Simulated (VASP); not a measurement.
# AgCl (Fm-3m) in VASP: settings compared

Aim: see how the results for AgCl move with the level of theory and the settings. Levels: PBE-based screened hybrid with 25 % exact exchange, PBE0. Tasks: single point.

All numbers are computed with VASP 6.6.1; they aren't measurements. Logs are shortened: lines on timing, memory, paths and dates and some standing lists are left out, and cuts for length are marked.

## 1. The cell of the first run

It takes space group Fm-3m (No. 225, cubic). Conventional cell: a = 5.470 Å, b = 5.470 Å, c = 5.470 Å, α = 90.00°, β = 90.00°, γ = 90.00°. Ag (site symmetry m-3m) has 6 Cl at 2.73 Å within 3.6 Å. Within 3.6 Å of Cl (site symmetry m-3m) lie 6 Ag at 2.73 Å.

## 2. Single point, PBE-based screened hybrid with 25 % exact exchange

Contents of POSCAR:

```
AgCl
1.0
    0.0000000000      2.7350000000      2.7350000000
    2.7350000000      0.0000000000      2.7350000000
    2.7350000000      2.7350000000      0.0000000000
Ag Cl
1 1
Direct
    0.0000000000      0.0000000000      0.0000000000
    0.5000000000      0.5000000000      0.5000000000
```

Contents of INCAR.step1:

```
PREC     = Accurate       # precision mode
ENCUT    = 520            # plane-wave cutoff, eV
EDIFF    = 1E-5           # SCF threshold, eV
ISMEAR   = -1             # smearing method
SIGMA    = 0.05           # smearing width, eV
LREAL    = False          # projectors in reciprocal space
LASPH    = True           # aspherical terms in the spheres
NELM     = 60             # most SCF steps
ALGO     = Normal         # electronic algorithm
ISIF     = 2              # what is computed and relaxed
LWAVE    = True           # write WAVECAR
GGA      = PE             # functional
NBANDS   = 16             # bands
```

Contents of INCAR.step2:

```
PREC     = Accurate       # precision mode
ENCUT    = 520            # plane-wave cutoff, eV
EDIFF    = 1E-6           # SCF threshold, eV
ISMEAR   = -1             # smearing method
SIGMA    = 0.05           # smearing width, eV
LREAL    = False          # projectors in reciprocal space
LASPH    = True           # aspherical terms in the spheres
NELM     = 60             # most SCF steps
ALGO     = Normal         # electronic algorithm
ISIF     = 2              # what is computed and relaxed
LWAVE    = False          # write WAVECAR
LCHARG   = True           # write CHGCAR
GGA      = PE             # functional
LHFCALC  = True           # exact exchange
AEXX     = 0.25           # exact-exchange fraction
HFSCREEN = 0.4            # screening, 1/A
PRECFOCK = Normal       
LELF     = True           # ELF
LVHAR    = True         
ISTART   = 1            
NBANDS   = 16             # bands
```

Contents of KPOINTS:

```
Automatic mesh
0
Gamma
  4 4 4
```

Potentials or basis: VASP PAW PBE potentials, release 64 (Ag, Cl).

Run with:

```console
$ cat potpaw_PBE.64/Ag/POTCAR potpaw_PBE.64/Cl/POTCAR > POTCAR
$ cp INCAR.step1 INCAR
$ mpirun -np 1 vasp_std > vasp.out
$ cp INCAR.step2 INCAR
$ mpirun -np 1 vasp_std > vasp.out
```

OUTCAR:

```text
PREC = Accurate
   ENCUT = 520
   EDIFF = 1E-6
   ISMEAR = -1
   LREAL = False
   LASPH = True
   NELM = 60
   ISIF = 2
   GGA = PE
   LHFCALC = True
   AEXX = 0.25
   HFSCREEN = 0.4
   PRECFOCK = Normal
   ISTART = 1

 ion  position               nearest neighbor table
   1  0.000  0.000  0.000-   2 2.73   2 2.73   2 2.73   2 2.73   2 2.73   2 2.73
   2  0.500  0.500  0.500-   1 2.73   1 2.73   1 2.73   1 2.73   1 2.73   1 2.73

  LATTYP: Found a face centered cubic cell.
 ALAT       =     5.4700000000

  Lattice vectors:

 A1 = (   0.0000000000,   2.7350000000,   2.7350000000)
 A2 = (   2.7350000000,   0.0000000000,   2.7350000000)
 A3 = (   2.7350000000,   2.7350000000,   0.0000000000)

Analysis of symmetry for initial positions (statically):
=====================================================================
 Subroutine PRICEL returns:
 Original cell was already a primitive cell.

 Routine SETGRP: Setting up the symmetry group for a
 face centered cubic supercell.

 Subroutine GETGRP returns: Found 48 space group operations
 (whereof 48 operations were pure point group operations)
 out of a pool of 48 trial point group operations.

The static configuration has the point symmetry O_h .

Analysis of symmetry for dynamics (positions and initial velocities):
=====================================================================
 Subroutine PRICEL returns:
 Original cell was already a primitive cell.

 Routine SETGRP: Setting up the symmetry group for a
 face centered cubic supercell.

 Subroutine GETGRP returns: Found 48 space group operations
 (whereof 48 operations were pure point group operations)
 out of a pool of 48 trial point group operations.

The dynamic configuration has the point symmetry O_h .

 Subroutine INISYM returns: Found 48 space group operations
 (whereof 48 operations are pure point group operations),
 and found     1 'primitive' translations

----------------------------------------------------------------------------------------

                                     Primitive cell

  volume of cell :      40.9168

  direct lattice vectors                    reciprocal lattice vectors
     0.000000000  2.735000000  2.735000000    -0.182815356  0.182815356  0.182815356
     2.735000000  0.000000000  2.735000000     0.182815356 -0.182815356  0.182815356
     2.735000000  2.735000000  0.000000000     0.182815356  0.182815356 -0.182815356
[... 73 lines left out ...]
   ISIF   =      2    stress and relaxation
   ISYM   =      3    0-nonsym 1-usesym 2-fastsym
   POTIM  = 0.5000    time-step for ionic-motion
   TEBEG  =    0.0;   TEEND  =   0.0 temperature during run
   PSTRESS=    0.0 pullay stress
   NELECT =      18.0000    total number of electrons
   NUPDOWN=      -1.0000    fix difference up-down
   EMIN   =  10.00;   EMAX   =-10.00  energy-range for DOS
   EFERMI =   0.00;   METHOD = LEGACY
   ISMEAR =    -1;   SIGMA  =   0.05  broadening in eV -4-tet -1-fermi 0-gaus
   EFERMI_NEDOS =   21; number of points for ismear=-14 and -15
   IALGO  =     38    algorithm
   IMIX   =      1    mixing-type and parameters
     AMIX     =   0.40;   BMIX     =  1.00
     AMIX_MAG =   1.60;   BMIX_MAG =  1.00
  volume/ion in A,a.u.               =      20.46       138.06
  Fermi-wavevector in a.u.,A,eV,Ry     =   1.245083  2.352866 21.092186  1.550232
  Thomas-Fermi vector in A             =   2.379321
   LORBIT       =      0    0 simple, 1 ext, 2 COOP (PROOUT), +10 PAW based schemes
   GGA     = PE    functional components
   LHFCALC =     T    Hartree Fock is set to
   PRECFOCK=normal    Normal, Fast or Accurate (Low or Medium for compatibility)
   ENCUT4O =  -1.0   cutoff for four orbital integrals eV
   NKREDX  =     1    reduce k-point grid by
   NKREDY  =     1    reduce k-point grid by
   NKREDZ  =     1    reduce k-point grid by
   AEXX    =    0.2500 exact exchange contribution
   HFSCREEN=    0.4000 screening length (either q_TF or 0.3 A-1)
   HFSCREENC=   0.4000 screening length for correlation (either q_TF or 0.3 A-1)
   ENCUTFOCK=  -1.0 apply spherical cutoff to Coloumb kernel
   IVDW    =     0    specifies the selected vdW correction
   LEPSILON=     F    determine dielectric tensor
   LRPA    =     F    only Hartree local field effects (RPA)
 non-spin polarized calculation
  energy-cutoff  :      520.00
  volume of cell :       40.92
 maximum number of plane-waves:      1124
 NGX is ok and might be reduce to    30

 number of electron      18.0000002 magnetization

 Free energy of the ion-electron system (eV)
  ---------------------------------------------------
  ext. energy  EPLUGINS =         0.00000000
  ---------------------------------------------------
  free energy    TOTEN  =        -6.21100065 eV

  energy without entropy =       -6.21100065  energy(sigma->0) =       -6.21100065

 E-fermi :   4.6365     XC(G=0):  -8.6718

 val. band max:        3.5933025383   @ k =   0.5000   0.0000   0.0000
 cond. band min:       5.5533162247   @ k =   0.0000   0.0000   0.0000
 fundamental gap:      1.9600136865
 Fermi energy:         4.6365271102

 k-point     1 :       0.0000    0.0000    0.0000
  band No.  band energies     occupation
      1     -12.8405      2.00000
      2       0.6457      2.00000
      3       0.6457      2.00000
      4       0.6457      2.00000
      5       0.6472      2.00000
      6       0.6472      2.00000
[... 129 lines left out ...]
      3      -0.7414      2.00000
      4      -0.7414      2.00000
      5       1.1692      2.00000
      6       1.1749      2.00000
[... 8 lines left out ...]
     15      18.6023      0.00000
     16      20.0873      0.00000

------------------------ aborting loop because EDIFF is reached ----------------------------------------

  FORCE on cell =-STRESS in cart. coord.  units (eV):
  Direction    XX          YY          ZZ          XY          YZ          ZX
  --------------------------------------------------------------------------------------
  -------------------------------------------------------------------------------------
  Total        0.9479581      0.9479581      0.9479581      0.0000000     -0.0000000     -0.0000000
  in kB       37.1191255     37.1191255     37.1191255      0.0000000     -0.0000000     -0.0000000
  external PRESSURE =      37.1191255 kB  Pullay stress =       0.0000000 kB

 VOLUME and BASIS-vectors are now :
 -----------------------------------------------------------------------------
  energy-cutoff  :      520.00
  volume of cell :       40.92
      direct lattice vectors                 reciprocal lattice vectors
     0.000000000  2.735000000  2.735000000    -0.182815356  0.182815356  0.182815356
     2.735000000  0.000000000  2.735000000     0.182815356 -0.182815356  0.182815356
     2.735000000  2.735000000  0.000000000     0.182815356  0.182815356 -0.182815356

 POSITION                                       TOTAL-FORCE (eV/Angst)
 -----------------------------------------------------------------------------------
      0.00000      0.00000      0.00000        -0.000000      0.000000      0.000000
      2.73500      2.73500      2.73500         0.000000     -0.000000     -0.000000
 -----------------------------------------------------------------------------------
    total drift:                               -0.000002     -0.000004     -0.000004

  FREE ENERGIE OF THE ION-ELECTRON SYSTEM (eV)
  ---------------------------------------------------
  free  energy   TOTEN  =        -6.2110006544 eV

  energy  without entropy=       -6.2110006538  energy(sigma->0) =       -6.21100065
```

OUTCAR.step1:

```text
PREC = Accurate
   ENCUT = 520
   EDIFF = 1E-5
   ISMEAR = -1
   LREAL = False
[... 355 lines left out ...]
      0.00000      0.00000      0.00000         0.000000      0.000000      0.000000
      2.73500      2.73500      2.73500         0.000000     -0.000000     -0.000000
 -----------------------------------------------------------------------------------
    total drift:                               -0.000000      0.000000      0.000000

  FREE ENERGIE OF THE ION-ELECTRON SYSTEM (eV)
  ---------------------------------------------------
  free  energy   TOTEN  =        -5.3513316707 eV

  energy  without entropy=       -5.3513187983  energy(sigma->0) =       -5.35132523
```

Wall time 4.6 min (1 thread of Intel Xeon Platinum 8259CL at 2.50GHz (Skylake/Cascade Lake), shared host); peak memory 0.27 GiB.

Results:

```
Free energy            : -6.2110 eV
Pressure               : 3.7 GPa
Band gap on the k mesh : 1.96 eV (least direct gap 4.36 eV)
```

Levels at points of the mesh, in eV from the valence-band top:
```
           k point  band 5  band 6  band 7  band 8  band 9  band 10  band 11  band 12  band 13  band 14
(0.00, 0.00, 0.00)   -2.95   -2.95   -2.40   -2.40   -2.40     1.96    11.94    11.94    11.94    13.33
(0.50, 0.00, 0.00)   -2.55   -2.55   -2.11    0.00    0.00     5.09     8.15     8.72     8.72    14.92
(0.50, 0.50, 0.00)   -3.23   -2.74   -2.42   -2.42   -2.32     3.46     8.89     9.98    13.11    13.11
```

Caveat: the k points lie up to 0.50 Å⁻¹ apart; the PAW data sets were made with another functional, which shifts forces and pressure a little. A k mesh can miss the band edges.

## 3. Single point, PBE-based screened hybrid with 25 % exact exchange

POSCAR is that of step 2.

Contents of INCAR.step1:

```
SYSTEM = AgCl
PREC = Accurate
ENCUT = 520
EDIFF = 1E-5
ISMEAR = -1
SIGMA = 0.05
LREAL = .False.
LASPH = .True.
NELM = 80
ALGO = Normal
ISIF = 2
LWAVE = .True.
NBANDS = 16
GGA = PE
```

Contents of INCAR.step2:

```
SYSTEM = AgCl
PREC = Accurate
ENCUT = 520
EDIFF = 1E-7
ISMEAR = -1
SIGMA = 0.05
LREAL = .False.
LASPH = .True.
NELM = 80
ALGO = Normal
ISIF = 2
LWAVE = .False.
LCHARG = .True.
GGA = PE
LHFCALC = .True.
AEXX = 0.25
HFSCREEN = 0.6
PRECFOCK = Normal
LELF = .True.
LVHAR = .True.
NBANDS = 16
ISTART = 1
```

Contents of KPOINTS:

```
Automatic mesh
0
Gamma
  4 4 4
  0 0 0
```

Potentials or basis: VASP PAW PBE potentials, release 64 (Ag, Cl).

Run with:

```console
$ cat potpaw_PBE.64/Ag/POTCAR potpaw_PBE.64/Cl/POTCAR > POTCAR
$ cp INCAR.step1 INCAR
$ mpirun -np 1 vasp_std > vasp.out
$ cp INCAR.step2 INCAR
$ mpirun -np 1 vasp_std > vasp.out
```

Run time: 7 min. Hardware: 1 thread of Intel Xeon Platinum 8259CL at 2.50GHz (Skylake/Cascade Lake), shared host; peak memory 0.27 GiB.

Results (log left out):

- Free energy: -5.9225 eV
- Pressure: 3.9 GPa
- Band gap on the k mesh: 1.66 eV (least direct gap 4.03 eV)

Levels at points of the mesh, in eV from the valence-band top:
```csv
k point,band 6,band 7,band 8,band 9,band 10,band 11,band 12,band 13
"(0.00, 0.00, 0.00)",-2.87,-2.38,-2.38,-2.38,1.66,11.60,11.60,11.60
"(0.50, 0.00, 0.00)",-2.48,-2.06,0.00,0.00,4.82,7.75,8.39,8.39
"(0.50, 0.50, 0.00)",-2.66,-2.35,-2.35,-2.25,3.13,8.60,9.64,12.73
```

Caveat: the k points lie up to 0.50 Å⁻¹ apart; the PAW data sets were made with another functional, which shifts forces and pressure a little. A k mesh can miss the band edges.

## 4. Single point, PBE0

POSCAR is that of step 3.

Contents of INCAR.step1:

```
ALGO = Normal
EDIFF = 1E-5
ENCUT = 520
GGA = PE
ISIF = 2
ISMEAR = -1
LASPH = T
LCHARG = F
LREAL = F
LWAVE = T
NBANDS = 16
NELM = 60
PREC = Accurate
SIGMA = 0.05
```

Contents of INCAR.step2:

```
AEXX = 0.25
ALGO = Normal
EDIFF = 1E-6
ENCUT = 520
GGA = PE
ISIF = 2
ISMEAR = -1
ISTART = 1
LASPH = T
LCHARG = F
LHFCALC = T
LREAL = F
LWAVE = F
NBANDS = 16
NELM = 60
PREC = Accurate
PRECFOCK = Normal
SIGMA = 0.05
```

Contents of KPOINTS:

```
k-points
0
Gamma
  6 6 6
```

Potentials or basis: VASP PAW PBE potentials, release 64 (Ag, Cl).

Run with:

```console
$ cat potpaw_PBE.64/Ag/POTCAR potpaw_PBE.64/Cl/POTCAR > POTCAR
$ cp INCAR.step1 INCAR
$ mpirun -np 1 vasp_std > vasp.out
$ cp INCAR.step2 INCAR
$ mpirun -np 1 vasp_std > vasp.out
```

OUTCAR:

```text
AEXX = 0.25
   EDIFF = 1E-6
   ENCUT = 520
   GGA = PE
   ISIF = 2
   ISMEAR = -1
   ISTART = 1
   LASPH = T
   LHFCALC = T
   LREAL = F
   NELM = 60
   PREC = Accurate
   PRECFOCK = Normal

 ion  position               nearest neighbor table
   1  0.000  0.000  0.000-   2 2.73   2 2.73   2 2.73   2 2.73   2 2.73   2 2.73
   2  0.500  0.500  0.500-   1 2.73   1 2.73   1 2.73   1 2.73   1 2.73   1 2.73

  LATTYP: Found a face centered cubic cell.
 ALAT       =     5.4700000000

  Lattice vectors:
[... 488 lines left out ...]

------------------------ aborting loop because EDIFF is reached ----------------------------------------

  FORCE on cell =-STRESS in cart. coord.  units (eV):
  Direction    XX          YY          ZZ          XY          YZ          ZX
  --------------------------------------------------------------------------------------
  -------------------------------------------------------------------------------------
  Total        0.8390950      0.8390950      0.8390950      0.0000000     -0.0000000      0.0000000
  in kB       32.8563811     32.8563811     32.8563811      0.0000000     -0.0000000      0.0000000
  external PRESSURE =      32.8563811 kB  Pullay stress =       0.0000000 kB

 VOLUME and BASIS-vectors are now :
 -----------------------------------------------------------------------------
  energy-cutoff  :      520.00
  volume of cell :       40.92
      direct lattice vectors                 reciprocal lattice vectors
     0.000000000  2.735000000  2.735000000    -0.182815356  0.182815356  0.182815356
     2.735000000  0.000000000  2.735000000     0.182815356 -0.182815356  0.182815356
     2.735000000  2.735000000  0.000000000     0.182815356  0.182815356 -0.182815356

 POSITION                                       TOTAL-FORCE (eV/Angst)
 -----------------------------------------------------------------------------------
      0.00000      0.00000      0.00000        -0.000000     -0.000000      0.000000
      2.73500      2.73500      2.73500         0.000000      0.000000     -0.000000
 -----------------------------------------------------------------------------------
    total drift:                               -0.000000     -0.000000      0.000000

  FREE ENERGIE OF THE ION-ELECTRON SYSTEM (eV)
  ---------------------------------------------------
  free  energy   TOTEN  =        -7.1748034878 eV

  energy  without entropy=       -7.1748034877  energy(sigma->0) =       -7.17480349
```

Run time: 1.6 h. Hardware: 1 thread of Intel Xeon 8259CL, shared host; peak memory 0.16 GiB.

Results:

```
Free energy            : -7.1748 eV
Pressure               : 3.3 GPa
Band gap on the k mesh : 3.08 eV (least direct gap 5.52 eV)
```

Caveat: the cell stands under pressure; the PAW data sets were made with another functional, which shifts forces and pressure a little.

## 5. Summary

| level | k mesh | screening parameter | gap on the mesh (eV) | pressure (GPa) |
| --- | --- | --- | --- | --- |
| PBE-based screened hybrid with 25 % exact exchange | 4 × 4 × 4 | 0.4 1/Å | 1.96 | 3.7 |
| PBE-based screened hybrid with 25 % exact exchange | 4 × 4 × 4 | 0.6 1/Å | 1.66 | 3.9 |
| PBE0 | 6 × 6 × 6 | - | 3.08 | 3.3 |

Alike in all rows: task single point; potentials or basis VASP PAW PBE potentials, release 64 (Ag, Cl); no spin polarisation; cell as given; cutoff (eV) 520; smearing fermi-dirac 0.05 eV.

Caveats: some runs use coarse meshes; the PAW data sets were made with another functional, which shifts forces and pressure a little; the cell stands under pressure (at least some runs).

Total energies depend on the potentials used, so only differences within one code and one set of settings carry meaning.
